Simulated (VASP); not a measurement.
# MgS (P1) in VASP: settings compared

The runs below take MgS through single point, with PBE-based screened hybrid with 15 % exact exchange, PBE-based screened hybrid with 20 % exact exchange, PBE-based screened hybrid with 5 % exact exchange, PBE-based screened hybrid with 10 % exact exchange.

Program: VASP 6.6.1. These are calculated values, not measurements. Logs are shortened: lines on timing, memory, paths and dates and some standing lists are left out, and cuts for length are marked.

## (1) The cell of the first run

The typed cell holds 2 atoms: a = 3.698 Å, b = 4.001 Å, c = 4.358 Å, α = 52.95°, β = 65.39°, γ = 58.75°.

## (2) Single point, PBE-based screened hybrid with 15 % exact exchange

File POSCAR:

```
MgS
1.0
    0.0667560700      2.5184650300      2.7068920500
    3.0521833800      0.1936562600      2.5799918600
    3.3922924900      2.7316739500     -0.1464528500
Mg S
1 1
Direct
    0.9960441600      0.0048933100      0.0057007100
    0.7539558400      0.7451066900      0.7442992900
```

File INCAR.step1:

```
PREC = Accurate ; ENCUT = 520
EDIFF = 1E-5 ; ISMEAR = -1
SIGMA = 0.05 ; LREAL = F
LASPH = T ; NELM = 60
ALGO = Normal ; ISIF = 2
LWAVE = T ; LCHARG = F
GGA = PE ; NBANDS = 11
```

File INCAR.step2:

```
PREC = Accurate ; ENCUT = 520
EDIFF = 1E-6 ; ISMEAR = -1
SIGMA = 0.05 ; LREAL = F
LASPH = T ; NELM = 60
ALGO = Normal ; ISIF = 2
LWAVE = F ; LCHARG = F
GGA = PE ; LHFCALC = T
AEXX = 0.15 ; HFSCREEN = 0.2
PRECFOCK = Normal ; ISTART = 1
NBANDS = 11
```

File KPOINTS:

```
Automatic mesh
0
Gamma
  5 5 4
```

Potentials or basis: VASP PAW PBE potentials, release 64 (Mg, S).

Launch:

```sh
$ cat potpaw_PBE.64/Mg/POTCAR potpaw_PBE.64/S/POTCAR > POTCAR
$ cp INCAR.step1 INCAR
$ mpirun -np 1 vasp_std > vasp.out
$ cp INCAR.step2 INCAR
$ mpirun -np 1 vasp_std > vasp.out
```

OUTCAR:

```text
PREC = Accurate
   ENCUT = 520
   EDIFF = 1E-6
   ISMEAR = -1
   LREAL = F
   LASPH = T
   NELM = 60
   ISIF = 2
   GGA = PE
   LHFCALC = T
   AEXX = 0.15
   HFSCREEN = 0.2
   PRECFOCK = Normal
   ISTART = 1

 ion  position               nearest neighbor table
   1  0.996  0.005  0.006-   2 2.21   2 2.45   2 2.53   2 2.60
   2  0.754  0.745  0.744-   1 2.21   1 2.45   1 2.53   1 2.60

  LATTYP: Found a triclinic cell.
 ALAT       =     6.1157518974
 B/A-ratio  =     0.6116035524
 C/A-ratio  =     1.5641480424
 COS(alpha) =     0.0165456949
 COS(beta)  =     0.5650085832
 COS(gamma) =     0.8100279624

  Lattice vectors:

 A1 = (  -2.6453182000,   4.8628264600,  -2.5995445200)
 A2 = (   0.3401091100,   2.5380176900,  -2.7264447100)
 A3 = (  -9.3631471100,   1.9179435900,   0.4002532300)

Analysis of symmetry for initial positions (statically):
=====================================================================
 Subroutine PRICEL returns:
 Original cell was already a primitive cell.

 Routine SETGRP: Setting up the symmetry group for a
 triclinic supercell.

 Subroutine GETGRP returns: Found  1 space group operations
 (whereof  1 operations were pure point group operations)
 out of a pool of  2 trial point group operations.

The static configuration has the point symmetry C_1 .

Analysis of symmetry for dynamics (positions and initial velocities):
=====================================================================
 Subroutine PRICEL returns:
 Original cell was already a primitive cell.

 Routine SETGRP: Setting up the symmetry group for a
 triclinic supercell.

 Subroutine GETGRP returns: Found  1 space group operations
 (whereof  1 operations were pure point group operations)
 out of a pool of  2 trial point group operations.

The dynamic configuration has the point symmetry C_1 .

 Subroutine INISYM returns: Found  1 space group operations
 (whereof  1 operations are pure point group operations),
 and found     1 'primitive' translations

----------------------------------------------------------------------------------------

                                     Primitive cell

  volume of cell :      43.4859

  direct lattice vectors                    reciprocal lattice vectors
     0.066756070  2.518465030  2.706892050    -0.162720929  0.211542094  0.176623683
     3.052183380  0.193656260  2.579991860     0.178522041 -0.211387060  0.192269762
     3.392292490  2.731673950 -0.146452850     0.137364512  0.186030643 -0.176468649

  length of vectors
     3.697889540  4.001210333  4.357882438     0.320037629  0.336930660  0.290891034

[... 97 lines left out ...]
   IALGO  =     38    algorithm
   IMIX   =      1    mixing-type and parameters
     AMIX     =   0.40;   BMIX     =  1.00
     AMIX_MAG =   1.60;   BMIX_MAG =  1.00
  volume/ion in A,a.u.               =      21.74       146.73
  Fermi-wavevector in a.u.,A,eV,Ry     =   0.931084  1.759494 11.795126  0.866917
  Thomas-Fermi vector in A             =   2.057540
   LORBIT       =      0    0 simple, 1 ext, 2 COOP (PROOUT), +10 PAW based schemes
   GGA     = PE    functional components
   LHFCALC =     T    Hartree Fock is set to
   PRECFOCK=normal    Normal, Fast or Accurate (Low or Medium for compatibility)
   ENCUT4O =  -1.0   cutoff for four orbital integrals eV
   NKREDX  =     1    reduce k-point grid by
   NKREDY  =     1    reduce k-point grid by
   NKREDZ  =     1    reduce k-point grid by
   AEXX    =    0.1500 exact exchange contribution
   HFSCREEN=    0.2000 screening length (either q_TF or 0.3 A-1)
   HFSCREENC=   0.2000 screening length for correlation (either q_TF or 0.3 A-1)
   ENCUTFOCK=  -1.0 apply spherical cutoff to Coloumb kernel
   IVDW    =     0    specifies the selected vdW correction
   LEPSILON=     F    determine dielectric tensor
   LRPA    =     F    only Hartree local field effects (RPA)
 non-spin polarized calculation
  energy-cutoff  :      520.00
  volume of cell :       43.49
 maximum number of plane-waves:      1188
  NGX = 24; NGY = 24; NGZ = 28

 number of electron       8.0000000 magnetization

 Free energy of the ion-electron system (eV)
  ---------------------------------------------------
  ext. energy  EPLUGINS =         0.00000000
  ---------------------------------------------------
  free energy    TOTEN  =        -8.91793360 eV

  energy without entropy =       -8.91793360  energy(sigma->0) =       -8.91793360

 E-fermi :   2.5768     XC(G=0):  -7.7240

 val. band max:        1.4908130336   @ k =  -0.0000   0.0000   0.5000
 cond. band min:       4.8439447290   @ k =   0.0000   0.0000   0.0000
 fundamental gap:      3.3531316953
 Fermi energy:         2.5768020362

 k-point     1 :       0.0000    0.0000    0.0000
  band No.  band energies     occupation
      1     -11.1650      2.00000
      2       0.5655      2.00000
      3       1.0748      2.00000
      4       1.4046      2.00000
      5       4.8439      0.00000
      6       8.8680      0.00000
      7       9.9700      0.00000
      8      10.8621      0.00000
      9      11.6311      0.00000
     10      13.4513      0.00000
     11      14.4554      0.00000
[... 309 lines left out ...]
 k-point    24 :      -0.0000    0.4000    0.2500
  band No.  band energies     occupation
      1     -10.4368      2.00000
      2      -2.1365      2.00000
      3       0.2872      2.00000
      4       0.8414      2.00000
      5       6.8620      0.00000
      6       8.0775      0.00000
      7       9.1998      0.00000
      8      12.0623      0.00000
      9      13.4832      0.00000
     10      14.9670      0.00000
     11      16.3268      0.00000

 [... further k-points ...]

------------------------ aborting loop because EDIFF is reached ----------------------------------------

  FORCE on cell =-STRESS in cart. coord.  units (eV):
  Direction    XX          YY          ZZ          XY          YZ          ZX
  --------------------------------------------------------------------------------------
  -------------------------------------------------------------------------------------
  Total       -0.0406865      1.5239097      1.7494952     -2.3192516     -0.7759575      1.6991997
  in kB       -1.4990405     56.1463896     64.4577828    -85.4496868    -28.5891058     62.6047130
  external PRESSURE =      39.7017106 kB  Pullay stress =       0.0000000 kB

 VOLUME and BASIS-vectors are now :
 -----------------------------------------------------------------------------
  energy-cutoff  :      520.00
  volume of cell :       43.49
      direct lattice vectors                 reciprocal lattice vectors
     0.066756070  2.518465030  2.706892050    -0.162720929  0.211542094  0.176623683
     3.052183380  0.193656260  2.579991860     0.178522041 -0.211387060  0.192269762
     3.392292490  2.731673950 -0.146452850     0.137364512  0.186030643 -0.176468649

 POSITION                                       TOTAL-FORCE (eV/Angst)
 -----------------------------------------------------------------------------------
      0.10077      2.52502      2.70797        -0.988659      0.856721     -1.194429
      4.84941      4.07629      3.85424         0.988659     -0.856721      1.194429
 -----------------------------------------------------------------------------------
    total drift:                               -0.000054      0.000056      0.000115

  FREE ENERGIE OF THE ION-ELECTRON SYSTEM (eV)
  ---------------------------------------------------
  free  energy   TOTEN  =        -8.9179335973 eV

  energy  without entropy=       -8.9179335973  energy(sigma->0) =       -8.91793360
```

Run time: 17 min. Hardware: 1 thread of Intel Xeon Platinum 8259CL at 2.50GHz (Skylake/Cascade Lake), shared host; peak memory 0.3 GiB.

What came out:

* Free energy: -8.9179 eV
* Pressure: 4.0 GPa
* Largest force: 1.771 eV/Å
* Band gap on the k mesh: 3.35 eV (least direct gap 3.44 eV)

Forces in eV/Å, atoms in the order of the input:
```
Mg  -0.989  0.857 -1.194
S    0.989 -0.857  1.194
```

Stress tensor (GPa, compression positive):
```
-0.15 -8.54  6.26
-8.54  5.61 -2.86
 6.26 -2.86  6.45
```

Caveat: the k points lie up to 0.42 Å⁻¹ apart; the PAW data sets were made with another functional, which shifts forces and pressure a little. A k mesh can miss the band edges.

## (3) Single point, PBE-based screened hybrid with 20 % exact exchange

POSCAR is that of step 2.

File INCAR.step1:

```
  PREC = Accurate
  ENCUT = 520
  EDIFF = 1E-5
  ISMEAR = -1
  SIGMA = 0.05
  LREAL = F
  LASPH = T
  NELM = 80
  ALGO = Normal
  ISIF = 2
  LWAVE = T
  LCHARG = F
  GGA = PE
  NBANDS = 11
```

File INCAR.step2:

```
  PREC = Accurate
  ENCUT = 520
  EDIFF = 1E-6
  ISMEAR = -1
  SIGMA = 0.05
  LREAL = F
  LASPH = T
  NELM = 80
  ALGO = Normal
  ISIF = 2
  LWAVE = F
  LCHARG = F
  GGA = PE
  LHFCALC = T
  AEXX = 0.2
  HFSCREEN = 0.2
  PRECFOCK = Normal
  ISTART = 1
  NBANDS = 11
```

KPOINTS is that of step 2.

Potentials or basis: VASP PAW PBE potentials, release 64 (Mg, S).

Launch:

```sh
$ cat potpaw_PBE.64/Mg/POTCAR potpaw_PBE.64/S/POTCAR > POTCAR
$ cp INCAR.step1 INCAR
$ mpirun -np 1 vasp_std > vasp.out
$ cp INCAR.step2 INCAR
$ mpirun -np 1 vasp_std > vasp.out
```

It took 21 min on 1 thread of Intel Xeon Platinum 8259CL at 2.50GHz (Skylake/Cascade Lake), shared host; peak memory 0.3 GiB.

Results (log left out):

```
Free energy            : -9.1985 eV
Pressure               : 3.8 GPa
Largest force          : 1.768 eV/Å
Band gap on the k mesh : 3.56 eV (least direct gap 3.65 eV)
```

Forces on the atoms (eV/Å):
```
Mg  -0.990  0.854 -1.190
S    0.990 -0.854  1.190
```

Stress tensor (GPa, compression positive):
```
-0.44 -8.57  6.27
-8.57  5.45 -2.85
 6.27 -2.85  6.26
```

Levels at points of the mesh, in eV from the valence-band top:
```csv
k point,band 1,band 2,band 3,band 4,band 5,band 6,band 7,band 8,band 9
"(0.00, 0.00, 0.00)",-12.90,-0.93,-0.42,-0.09,3.56,7.61,8.73,9.63,10.41
"(0.00, 0.00, 0.50)",-12.24,-4.13,-1.03,0.00,5.89,8.29,8.88,9.88,12.63
```

Caveat: the k points lie up to 0.42 Å⁻¹ apart; the PAW data sets were made with another functional, which shifts forces and pressure a little. A k mesh can miss the band edges.

(Part 1 of 2 ends here.)
